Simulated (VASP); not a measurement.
# MgB2 (P6/mmm) in VASP: vibrations by perturbation theory with PBE

Aim: the vibrations by perturbation theory of MgB2 with PBE.

Everything below comes from runs of VASP 6.6.1. Logs are shortened: lines on timing, memory, paths and dates and some standing lists are left out, and cuts for length are marked.

**1. The cell of the first run**

It takes space group P6/mmm (No. 191, hexagonal). Conventional cell: a = 3.075 Å, b = 3.075 Å, c = 3.527 Å, α = 90.00°, β = 90.00°, γ = 120.00°. Within 3.3 Å of Mg (site symmetry 6/mmm) lie 12 B at 2.50 Å and 6 Mg at 3.08 Å. Within 2.4 Å of B (site symmetry -6m2) lie 3 B at 1.78 Å.

**2. Vibrations by perturbation theory, PBE**

File INCAR:

```
ALGO     = Normal         # electronic algorithm
EDIFF    = 1E-8           # SCF threshold, eV
ENCUT    = 520            # plane-wave cutoff, eV
GGA      = PE             # functional
IBRION   = 8              # ionic algorithm
ISIF     = 2              # what is computed and relaxed
ISMEAR   = -1             # smearing method
LASPH    = T              # aspherical terms in the spheres
LCHARG   = F              # write CHGCAR
LREAL    = F              # projectors in reciprocal space
LWAVE    = F              # write WAVECAR
NBANDS   = 11             # bands
NELM     = 60             # most SCF steps
NSW      = 1              # ionic steps
PREC     = Accurate       # precision mode
SIGMA    = 0.15           # smearing width, eV
```

File KPOINTS:

```
k-points
0
Gamma
  15 15 12
```

File POSCAR:

```
MgB2
1.0
    3.0754250134      0.0000000000      0.0000000000
   -1.5377125067      2.6633961890      0.0000000000
    0.0000000000      0.0000000000      3.5268951204
Mg B
1 2
Direct
    0.0000000000      0.0000000000      0.0000000000
    0.3333333333      0.6666666667      0.5000000000
    0.6666666667      0.3333333333      0.5000000000
```

Potentials or basis: VASP PAW PBE potentials, release 64 (Mg, B).

Started as:

```sh
> cat potpaw_PBE.64/Mg/POTCAR potpaw_PBE.64/B/POTCAR > POTCAR
> mpirun -np 1 vasp_std > vasp.out
```

OUTCAR:

```text
EDIFF = 1E-8
   ENCUT = 520
   GGA = PE
   IBRION = 8
   ISIF = 2
   ISMEAR = -1
   LASPH = T
   LREAL = F
   NELM = 60
   NSW = 1
   PREC = Accurate

 ion  position               nearest neighbor table
   1  0.000  0.000  0.000-   2 2.50   3 2.50   2 2.50   3 2.50   2 2.50   2 2.50   3 2.50   3 2.50
                             3 2.50   3 2.50   2 2.50   2 2.50
   2  0.333  0.667  0.500-   3 1.78   3 1.78   3 1.78   1 2.50   1 2.50   1 2.50   1 2.50   1 2.50
                             1 2.50
   3  0.667  0.333  0.500-   2 1.78   2 1.78   2 1.78   1 2.50   1 2.50   1 2.50   1 2.50   1 2.50
                             1 2.50

  LATTYP: Found a hexagonal cell.
 ALAT       =     3.0754250134
 C/A-ratio  =     1.1467992570

  Lattice vectors:

 A1 = (   3.0754250134,   0.0000000000,   0.0000000000)
 A2 = (  -1.5377125067,   2.6633961890,   0.0000000000)
 A3 = (   0.0000000000,   0.0000000000,   3.5268951204)

Analysis of symmetry for initial positions (statically):
=====================================================================
 Subroutine PRICEL returns:
 Original cell was already a primitive cell.

 Routine SETGRP: Setting up the symmetry group for a
 hexagonal supercell.

 Subroutine GETGRP returns: Found 24 space group operations
 (whereof 24 operations were pure point group operations)
 out of a pool of 24 trial point group operations.

The static configuration has the point symmetry D_6h.

Analysis of symmetry for dynamics (positions and initial velocities):
=====================================================================
 Subroutine PRICEL returns:
 Original cell was already a primitive cell.

 Routine SETGRP: Setting up the symmetry group for a
 hexagonal supercell.

 Subroutine GETGRP returns: Found 24 space group operations
 (whereof 24 operations were pure point group operations)
 out of a pool of 24 trial point group operations.

The dynamic configuration has the point symmetry D_6h.

 Subroutine INISYM returns: Found 24 space group operations
 (whereof 24 operations are pure point group operations),
 and found     1 'primitive' translations

----------------------------------------------------------------------------------------

                                     Primitive cell

  volume of cell :      28.8891

  direct lattice vectors                    reciprocal lattice vectors
     3.075425013  0.000000000  0.000000000     0.325158310  0.187730238  0.000000000
    -1.537712507  2.663396189  0.000000000     0.000000000  0.375460476  0.000000000
     0.000000000  0.000000000  3.526895120     0.000000000  0.000000000  0.283535508

  length of vectors
     3.075425013  3.075425013  3.526895120     0.375460476  0.375460476  0.283535508

  position of ions in fractional coordinates (direct lattice)
     0.000000000  0.000000000  0.000000000
     0.333333333  0.666666667  0.500000000
     0.666666667  0.333333333  0.500000000

  ion indices of the primitive-cell ions
   primitive index   ion index
                 1           1
                 2           2
                 3           3

----------------------------------------------------------------------------------------

 KPOINTS: k-points

Automatic generation of k-mesh.
 Grid dimensions read from file:
 generate k-points for:   15   15   12

 Generating k-lattice:

  Cartesian coordinates                     Fractional coordinates (reciprocal lattice)
     0.021677221  0.012515349  0.000000000     0.066666667  0.000000000  0.000000000
     0.000000000  0.025030698  0.000000000     0.000000000  0.066666667  0.000000000
     0.000000000  0.000000000  0.023627959     0.000000000  0.000000000  0.083333333

  Length of vectors
     0.025030698  0.025030698  0.023627959

  Shift w.r.t. Gamma in fractional coordinates (k-lattice)
     0.000000000  0.000000000  0.000000000

 Subroutine IBZKPT returns following result:
 ===========================================

 Found    189 irreducible k-points:

 Following reciprocal coordinates:
[... 58 lines left out ...]
   EFERMI =   0.00;   METHOD = LEGACY
   ISMEAR =    -1;   SIGMA  =   0.15  broadening in eV -4-tet -1-fermi 0-gaus
   EFERMI_NEDOS =   21; number of points for ismear=-14 and -15
   IALGO  =     38    algorithm
   IMIX   =      4    mixing-type and parameters
     AMIX     =   0.40;   BMIX     =  1.00
     AMIX_MAG =   1.60;   BMIX_MAG =  1.00
  volume/ion in A,a.u.               =       9.63        64.98
  Fermi-wavevector in a.u.,A,eV,Ry     =   1.067072  2.016473 15.492170  1.138642
  Thomas-Fermi vector in A             =   2.202677
   LORBIT       =      0    0 simple, 1 ext, 2 COOP (PROOUT), +10 PAW based schemes
   GGA     = PE    functional components
   LHFCALC =     F    Hartree Fock is set to
   AEXX    =    0.0000 exact exchange contribution
   IVDW    =     0    specifies the selected vdW correction
   LEPSILON=     F    determine dielectric tensor
   LRPA    =     F    only Hartree local field effects (RPA)
 non-spin polarized calculation
  energy-cutoff  :      520.00
  volume of cell :       28.89
 maximum number of plane-waves:       792
 NGX is ok and might be reduce to    24

--------------------------------------- Ionic step        1  -------------------------------------------

 number of electron       8.0000000 magnetization

 Free energy of the ion-electron system (eV)
  ---------------------------------------------------
  ext. energy  EPLUGINS =         0.00000000
  ---------------------------------------------------
  free energy    TOTEN  =       -15.34913780 eV

  energy without entropy =      -15.29930013  energy(sigma->0) =      -15.32421897

 E-fermi :   5.2899     XC(G=0): -10.9301

 val. band max:        5.2841915973   @ k =   0.1333   0.0000   0.3333
 cond. band min:       5.2998177670   @ k =   0.0667  -0.0000   0.0833
 fundamental gap:      0.0156261697
 Fermi energy:         5.2898697627

 k-point     1 :       0.0000    0.0000    0.0000
  band No.  band energies     occupation
      1      -7.1512      2.00000
      2       2.3108      2.00000
      3       5.6778      0.14008
      4       5.6778      0.14008
      5       6.8997      0.00004
      6      11.6594      0.00000
      7      11.6594      0.00000
      8      13.4958      0.00000
      9      15.2975      0.00000
     10      18.0579      0.00000
     11      21.4767      0.00000
[... 309 lines left out ...]
 k-point    24 :       0.4000    0.2000    0.0000
  band No.  band energies     occupation
      1      -2.7861      2.00000
      2      -2.1029      2.00000
      3       0.8803      2.00000
      4       6.0627      0.01151
      5       8.0188      0.00000
      6      10.9138      0.00000
      7      11.2498      0.00000
      8      13.3921      0.00000
      9      14.8432      0.00000
     10      17.1580      0.00000
     11      19.0954      0.00000

 [... further k-points ...]
[... 5 lines left out ...]
  --------------------------------------------------------------------------------------
  -------------------------------------------------------------------------------------
  Total       -0.0343792     -0.0343792     -0.0828178     -0.0000000      0.0000000     -0.0000000
  in kB       -1.9066588     -1.9066588     -4.5930464     -0.0000000      0.0000000     -0.0000000
  external PRESSURE =      -2.8021213 kB  Pullay stress =       0.0000000 kB

 VOLUME and BASIS-vectors are now :
 -----------------------------------------------------------------------------
  energy-cutoff  :      520.00
  volume of cell :       28.89
      direct lattice vectors                 reciprocal lattice vectors
     3.075425013  0.000000000  0.000000000     0.325158310  0.187730238  0.000000000
    -1.537712507  2.663396189  0.000000000     0.000000000  0.375460476  0.000000000
     0.000000000  0.000000000  3.526895120     0.000000000  0.000000000  0.283535508

 POSITION                                       TOTAL-FORCE (eV/Angst)
 -----------------------------------------------------------------------------------
      0.00000      0.00000      0.00000        -0.000000      0.000000      0.000000
     -0.00000      1.77560      1.76345         0.000000      0.000000      0.000000
      1.53771      0.88780      1.76345        -0.000000      0.000000     -0.000000
 -----------------------------------------------------------------------------------
    total drift:                                0.000000     -0.000000      0.000000

  FREE ENERGIE OF THE ION-ELECTRON SYSTEM (eV)
  ---------------------------------------------------
  free  energy   TOTEN  =       -15.3491378007 eV

  energy  without entropy=      -15.2993001310  energy(sigma->0) =      -15.32421897

[... ionic steps 2 to 3 ...]

--------------------------------------- Ionic step        4  -------------------------------------------

------------------------ aborting loop because EDIFF is reached ----------------------------------------
[... 11 lines left out ...]
[... ionic steps 8 to 8 ...]

--------------------------------------- Ionic step        9  -------------------------------------------

 Free energy of the ion-electron system (eV)
  ---------------------------------------------------
  ---------------------------------------------------
  free energy    TOTEN  =        -0.04193283 eV

  energy without entropy =       -0.04193283

------------------------ aborting loop because EDIFF is reached ----------------------------------------

 INTERNAL STRAIN TENSOR  FOR ION    2  DIRECTION 3   (eV/Angst):
 -----------------------------------------------------------------------------
     0.00375  0.00000 -0.00000
    -0.00000  0.00375  0.00000
    -0.00000 -0.00000 -0.01088

 INTERNAL STRAIN TENSOR FOR ION    3 for displacements in x,y,z  (eV/Angst):
          X           Y           Z          XY          YZ          ZX
  --------------------------------------------------------------------------------
  x     0.00000     0.00000     0.00000     3.00009     0.00000     0.00000
  y     3.00009    -3.00009    -0.00000     0.00000     0.00000     0.00000
  z     0.00000     0.00000     0.00000     0.00000    -0.00000     0.00000

 SECOND DERIVATIVES (NOT SYMMETRIZED)
 ------------------------------------
               1X          1Y          1Z          2X          2Y          2Z          3X          3Y          3Z
  1X    -4.615540    0.000000    0.000000    2.307770    0.000000    0.000000    2.307770    0.000000    0.000000
  1Y     0.000000   -4.615540    0.000000    0.000000    2.307770    0.000000    0.000000    2.307770    0.000000
  1Z    -0.000000   -0.000000   -6.660628    0.000000    0.000000    3.330314   -0.000000    0.000000    3.330314
  2X     2.315287    0.000000    0.000000   -7.982201   -0.000000    0.000000    5.666914    0.000000    0.000000
  2Y     0.000000    2.315287    0.000000   -0.000000   -7.982201    0.000000    0.000000    5.666914    0.000000
  2Z     0.000000    0.000000    3.330071   -0.000000    0.000000  -10.988979    0.000000    0.000000    7.658908
  3X     2.315287    0.000000    0.000000    5.666914    0.000000    0.000000   -7.982201   -0.000000    0.000000
  3Y     0.000000    2.315287    0.000000    0.000000    5.666914    0.000000   -0.000000   -7.982201    0.000000
  3Z     0.000000    0.000000    3.330071    0.000000    0.000000    7.658908   -0.000000    0.000000  -10.988979

 Eigenvectors and eigenvalues of the dynamical matrix
 ----------------------------------------------------

   1 f  =   20.532064 THz   129.006764 2PiTHz  684.875942 cm-1    84.913756 meV
             X         Y         Z           dx          dy          dz
      0.000000  0.000000  0.000000     0.000000   -0.000000    0.000000
     -0.000000  1.775597  1.763448     0.000000   -0.000000   -0.707107
      1.537713  0.887799  1.763448    -0.000000    0.000000    0.707107
[... 43 lines left out ...]
   9 f/i=    0.008065 THz     0.050671 2PiTHz    0.269004 cm-1     0.033352 meV
             X         Y         Z           dx          dy          dz
      0.000000  0.000000  0.000000    -0.649525    0.328842   -0.000000
     -0.000000  1.775597  1.763448    -0.432489    0.218961   -0.000000
      1.537713  0.887799  1.763448    -0.432489    0.218961   -0.000000

--------------------------------------------------------------------------------------------------------

 ELASTIC MODULI CONTR FROM IONIC RELAXATION (kBar)
 Direction    XX          YY          ZZ          XY          YZ          ZX
 --------------------------------------------------------------------------------
 XX         -73.1425     73.1425      0.0000      0.0000      0.0000     -0.0000
 YY          73.1425    -73.1425     -0.0000     -0.0000     -0.0000      0.0000
 ZZ           0.0000     -0.0000     -0.0000     -0.0000     -0.0000      0.0000
 XY           0.0000     -0.0000     -0.0000    -73.1425      0.0000     -0.0000
 YZ           0.0000     -0.0000     -0.0000      0.0000     -0.0000      0.0000
 ZX          -0.0000      0.0000      0.0000     -0.0000      0.0000     -0.0000
 --------------------------------------------------------------------------------
```

It took 3.8 min on 1 thread of Intel Xeon 6975P-C (Granite Rapids), shared host; peak memory 0.71 GiB.

What came out:

- Highest phonon frequency at Γ: 685 cm⁻¹

Phonon frequencies in cm⁻¹ (negative: imaginary):
```
              q point                    frequencies
(0.000, 0.000, 0.000)  0 0 0 331 331 398 586 586 685
```
